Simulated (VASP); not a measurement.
# MoH6 (P4/mmm) in VASP: a series of runs, part 2 of 2

VASP 6.6.1.

### Step 3. Relaxation of cell and atoms, PBE (atoms taken out)

Input file INCAR:

```
SYSTEM = MoH6
  PREC = Accurate
  ENCUT = 600
  EDIFF = 1E-6
  ISMEAR = 0
  SIGMA = 0.1
  LREAL = .FALSE.
  LASPH = .TRUE.
  NELM = 100
  ALGO = Normal
  ISIF = 3
  LWAVE = .FALSE.
  LCHARG = .FALSE.
  GGA = PE
  IBRION = 2
  NSW = 90
  EDIFFG = -0.04
```

Input file KPOINTS:

```
regular mesh
0
G
  6 6 4
  0 0 0
```

Input file POSCAR:

```
MoH6
1.0
    3.4539464048      0.0000000000      0.0000000000
    0.0000000000      3.4539464048      0.0000000000
    0.0000000000      0.0000000000      4.4347583884
H Mo
6 1
Direct
    0.5000000000      0.0000000000      0.0000000000
    0.5000000000      0.0000000000      0.5000000000
    0.0000000000      0.5000000000      0.0000000000
    0.0000000000      0.5000000000      0.5000000000
    0.0000000000      0.0000000000      0.3973212759
    0.0000000000      0.0000000000      0.6026787241
    0.0000000000      0.0000000000      0.0000000000
```

Potentials or basis: VASP PAW PBE potentials, release 64 (H, Mo_sv).

Run with:

```console
> cat potpaw_PBE.64/H/POTCAR potpaw_PBE.64/Mo_sv/POTCAR > POTCAR
> mpirun -np 1 vasp_std > vasp.out
```

It took 46 s on 1 thread of Intel Xeon Platinum 8488C (Sapphire Rapids), shared host; peak memory 0.19 GiB.

The run converged. Its results:

```
Free energy                           : -23.2297 eV
Relaxed volume                        : 7.75 Å³/atom
Relaxed cell                          : a = 3.458 Å, b = 3.458 Å, c = 4.538 Å, α = 90.00°, β = 90.00°, γ = 90.00°
Space group after relaxing (to 0.1 Å) : P4/mmm (No. 123)
Energy gained by relaxing             : 5.2 meV/atom
Ionic steps                           : 5
Pressure after relaxing               : -0.3 GPa
Largest force after relaxing          : 0.025 eV/Å
Band gap on the k mesh                : zero (bands 10 and 11 overlap by 2.59 eV)
```

Forces in eV/Å, atoms in the order of the input:
```
H    0.000  0.000  0.000
H    0.000  0.000  0.000
H    0.000  0.000  0.000
H    0.000  0.000  0.000
H    0.000  0.000 -0.025
H    0.000  0.000  0.025
Mo   0.000  0.000  0.000
```

Stress tensor (GPa, compression positive):
```
-0.37  0.00  0.00
 0.00 -0.37  0.00
 0.00  0.00 -0.15
```

The path:
| step | energy change (eV) | largest force (eV/Å) | pressure (GPa) | volume (Å³) |
| --- | --- | --- | --- | --- |
| 1 | 0.0000 | 0.6567 | 1.59 | 52.91 |
| 2 | -0.0286 | 0.0215 | 0.85 | 53.48 |
| 3 | -0.0295 | 0.1047 | 0.72 | 53.61 |
| 4 | -0.0350 | 0.0285 | 0.13 | 53.98 |
| 5 | -0.0361 | 0.0252 | -0.30 | 54.26 |

Final structure:
```cif
data_structure
_symmetry_space_group_name_H-M 'P 1'
_symmetry_Int_Tables_number 1
_cell_length_a 3.4578
_cell_length_b 3.4578
_cell_length_c 4.5382
_cell_angle_alpha 90.000
_cell_angle_beta 90.000
_cell_angle_gamma 90.000
_cell_volume 54.26
loop_
_atom_site_label
_atom_site_type_symbol
_atom_site_fract_x
_atom_site_fract_y
_atom_site_fract_z
_atom_site_occupancy
H1 H 0.50000 0.00000 0.00000 1
H2 H 0.50000 0.00000 0.50000 1
H3 H 0.00000 0.50000 0.00000 1
H4 H 0.00000 0.50000 0.50000 1
H5 H 0.00000 0.00000 0.38869 1
H6 H 0.00000 0.00000 0.61131 1
Mo1 Mo 0.00000 0.00000 0.00000 1
```

Levels at points of the mesh, in eV from the Fermi level:
| k point | band 7 | band 8 | band 9 | band 10 | band 11 | band 12 | band 13 | band 14 |
| --- | --- | --- | --- | --- | --- | --- | --- | --- |
| (0.00, 0.00, 0.00) | -6.14 | 0.46 | 0.46 | 1.01 | 1.06 | 1.13 | 1.33 | 5.04 |
| (0.50, 0.00, 0.00) | -4.30 | -1.00 | -0.42 | 0.07 | 0.57 | 0.82 | 2.42 | 2.56 |
| (0.50, 0.50, 0.00) | -3.50 | -1.71 | -0.72 | -0.72 | 0.04 | 0.04 | 0.88 | 2.32 |
| (0.00, 0.00, 0.50) | -6.04 | -2.82 | 0.20 | 0.20 | 0.81 | 1.02 | 1.38 | 9.18 |
| (0.50, 0.00, 0.50) | -3.85 | -2.88 | -2.55 | 0.10 | 0.36 | 1.43 | 1.62 | 2.07 |
| (0.50, 0.50, 0.50) | -3.24 | -2.33 | -2.15 | -2.15 | -1.58 | 0.89 | 1.61 | 1.61 |

Caveat: the cell differs from its parent crystal (atoms taken out).

### Step 4. Single point, PBE, collinear spin (atoms taken out)

Input file INCAR:

```
SYSTEM = MoH6
PREC     = Accurate       ! precision mode
ENCUT    = 520            ! plane-wave cutoff, eV
EDIFF    = 1E-6           ! SCF threshold, eV
ISMEAR   = 0              ! smearing method
SIGMA    = 0.1            ! smearing width, eV
LREAL    = .FALSE.        ! projectors in reciprocal space
LASPH    = .TRUE.         ! aspherical terms in the spheres
NELM     = 150            ! most SCF steps
ALGO     = Normal         ! electronic algorithm
ISIF     = 2              ! what is computed and relaxed
LWAVE    = .FALSE.        ! write WAVECAR
LCHARG   = .FALSE.        ! write CHGCAR
ISPIN    = 2              ! spin polarisation
MAGMOM   = 0 0 0 0 0 0 1  ! initial moments
LORBIT   = 11             ! projections on sites
LMAXMIX  = 4              ! l up to which the mixer works
GGA      = PE             ! functional
NBANDS   = 23             ! bands
```

Input file KPOINTS:

```
Automatic mesh
0
G
  6 6 4
  0 0 0
```

Input file POSCAR:

```
MoH6
1.0
    3.4511509861      0.0000000000      0.0000000000
    0.0000000000      3.4511509861      0.0000000000
    0.0000000000      0.0000000000      4.5383011037
H Mo
6 1
Direct
    0.5000000000      0.0000000000      0.0000000000
    0.5000000000      0.0000000000      0.5000000000
    0.0000000000      0.5000000000      0.0000000000
    0.0000000000      0.5000000000      0.5000000000
    0.0000000000      0.0000000000      0.3881956140
    0.0000000000      0.0000000000      0.6118043860
    0.0000000000      0.0000000000      0.0000000000
```

Potentials or basis: VASP PAW PBE potentials, release 64 (H, Mo_sv).

Run with:

```console
> cat potpaw_PBE.64/H/POTCAR potpaw_PBE.64/Mo_sv/POTCAR > POTCAR
> mpirun -np 1 vasp_std > vasp.out
```

OUTCAR:

```text
SYSTEM = MoH6
   PREC = Accurate
   ENCUT = 520
   EDIFF = 1E-6
   ISMEAR = 0
   LREAL = .FALSE.
   LASPH = .TRUE.
   NELM = 150
   ISIF = 2
   ISPIN = 2
   LORBIT = 11
   GGA = PE

 ion  position               nearest neighbor table
   1  0.500  0.000  0.000-   7 1.73   7 1.73
   2  0.500  0.000  0.500-
   3  0.000  0.500  0.000-   7 1.73   7 1.73
   4  0.000  0.500  0.500-
   5  0.000  0.000  0.388-   7 1.76
[... 1448 lines left out ...]
 POSITION                                       TOTAL-FORCE (eV/Angst)
 -----------------------------------------------------------------------------------
      1.72558      0.00000      0.00000         0.000000      0.000000      0.000000
      1.72558      0.00000      2.26915         0.000000      0.000000      0.000000
      0.00000      1.72558      0.00000         0.000000      0.000000      0.000000
      0.00000      1.72558      2.26915         0.000000      0.000000      0.000000
      0.00000      0.00000      1.76175        -0.000000      0.000000      0.220906
      0.00000      0.00000      2.77655         0.000000      0.000000     -0.220906
      0.00000      0.00000      0.00000         0.000000      0.000000      0.000000
 -----------------------------------------------------------------------------------
    total drift:                               -0.000000     -0.000000     -0.000000

  FREE ENERGIE OF THE ION-ELECTRON SYSTEM (eV)
  ---------------------------------------------------
  free  energy   TOTEN  =       -23.3155043828 eV

  energy  without entropy=      -23.3082762978  energy(sigma->0) =      -23.31189034

 total charge

# of ion       s       p       d       tot
------------------------------------------
    1        0.608   0.018   0.000   0.626
    2        0.362   0.006   0.000   0.368
    3        0.608   0.018   0.000   0.626
    4        0.362   0.006   0.000   0.368
    5        0.503   0.033   0.000   0.536
    6        0.503   0.033   0.000   0.536
    7        2.328   6.169   3.942  12.439
--------------------------------------------------
tot          5.275   6.284   3.942  15.501

 magnetization (x)

# of ion       s       p       d       tot
------------------------------------------
    1       -0.030   0.005   0.000  -0.025
    2       -0.114   0.000   0.000  -0.113
    3       -0.030   0.005   0.000  -0.025
    4       -0.114   0.000   0.000  -0.113
    5        0.019   0.004   0.000   0.023
    6        0.019   0.004   0.000   0.023
    7        0.018   0.019   1.670   1.708
--------------------------------------------------
tot         -0.230   0.037   1.670   1.478
```

Run time: 78 s. Hardware: 1 thread of Intel Xeon Platinum 8488C (Sapphire Rapids), shared host; peak memory 0.22 GiB.

Results:

| Property | Result |
| --- | --- |
| Free energy | -23.3155 eV |
| Pressure | 3.4 GPa |
| Largest force | 0.221 eV/Å |
| Net moment | 1.53 μB per cell |
| Site moments | H -0.03, -0.11, +0.02 (each value once); Mo +1.71 μB |
| Valence electrons inside the program's atomic spheres | H 0.63, 0.37, 0.54 (each value once); Mo 12.44 |

Forces in eV/Å, atoms in the order of the input:
```
H    0.000  0.000  0.000
H    0.000  0.000  0.000
H    0.000  0.000  0.000
H    0.000  0.000  0.000
H    0.000  0.000  0.221
H    0.000  0.000 -0.221
Mo   0.000  0.000  0.000
```

Stress tensor (GPa, compression positive):
```
 5.75  0.00  0.00
 0.00  5.75  0.00
 0.00  0.00 -1.32
```

Levels at points of the mesh, in eV from the Fermi level:
Spin up:
```
           k point  band 7  band 8  band 9  band 10  band 11  band 12  band 13  band 14  band 15  band 16
(0.00, 0.00, 0.00)   -6.24   -0.15   -0.15     0.38     0.77     1.49     2.06     4.87     7.34     7.34
(0.50, 0.00, 0.00)   -4.17   -1.55   -0.54    -0.10    -0.04     0.89     2.11     2.86     5.66     7.87
(0.50, 0.50, 0.00)   -3.32   -2.24   -1.28    -1.28     0.39     0.39     0.70     2.11     3.22     6.43
(0.00, 0.00, 0.50)   -6.16   -3.15   -0.38    -0.38     0.39     1.52     1.62     9.10     9.71     9.71
(0.50, 0.00, 0.50)   -3.78   -2.96   -2.88    -0.51    -0.23     1.30     1.84     2.11     7.95    10.84
(0.50, 0.50, 0.50)   -3.19   -2.66   -2.19    -2.19    -2.12     0.70     1.55     1.55     4.12     5.77
```
Spin down:
| k point | band 6 | band 7 | band 8 | band 9 | band 10 | band 11 | band 12 | band 13 |
| --- | --- | --- | --- | --- | --- | --- | --- | --- |
| (0.00, 0.00, 0.00) | -6.52 | -6.01 | 0.77 | 0.88 | 1.26 | 1.55 | 1.55 | 2.14 |
| (0.50, 0.00, 0.00) | -6.00 | -4.47 | -0.71 | -0.12 | 0.82 | 1.08 | 1.67 | 2.64 |
| (0.50, 0.50, 0.00) | -3.69 | -3.69 | -0.99 | -0.26 | -0.26 | 0.21 | 0.21 | 1.46 |
| (0.00, 0.00, 0.50) | -6.82 | -5.90 | -2.40 | 0.27 | 1.15 | 1.22 | 1.22 | 2.14 |
| (0.50, 0.00, 0.50) | -6.05 | -3.95 | -2.84 | -2.11 | 1.11 | 1.24 | 1.42 | 2.07 |
| (0.50, 0.50, 0.50) | -3.32 | -3.32 | -2.13 | -2.13 | -1.87 | -0.81 | 1.46 | 2.21 |

Caveat: the cell differs from its parent crystal (atoms taken out); the stress differs along the axes, from -1 to 6 GPa.

### Step 5. Summary

| task | spin | cell | k mesh | cutoff (eV) | gap on the mesh (eV) | pressure (GPa) | relaxed volume (Å³/atom) | largest force (eV/Å) |
| --- | --- | --- | --- | --- | --- | --- | --- | --- |
| relaxation of cell and atoms | off | relaxed from a = 3.789, b = 3.789, c = 7.579 Å, 7 atoms, atomic positions A | 4 × 4 × 2 | 600 | none | -0.2 | 7.57 | 0.01 |
| relaxation of cell and atoms | off | relaxed from a = 3.454, b = 3.454, c = 4.435 Å, 7 atoms, atomic positions B | 6 × 6 × 4 | 600 | none | -0.3 | 7.75 | 0.03 |
| single point | collinear | a = 3.451, b = 3.451, c = 4.538 Å, 7 atoms, atomic positions C | 6 × 6 × 4 | 520 | none | 3.4 | - | 0.22 |

Alike in all rows: level PBE; potentials or basis VASP PAW PBE potentials, release 64 (H, Mo_sv); smearing gaussian 0.1 eV.

Caveats: some runs use coarse meshes; the volume moved by over 15 % at a fixed basis, so the end points are rough (at least some runs); the stress differs along the axes, from -1 to 6 GPa (at least some runs).

Absolute energies hang on the potentials; compare differences alone.
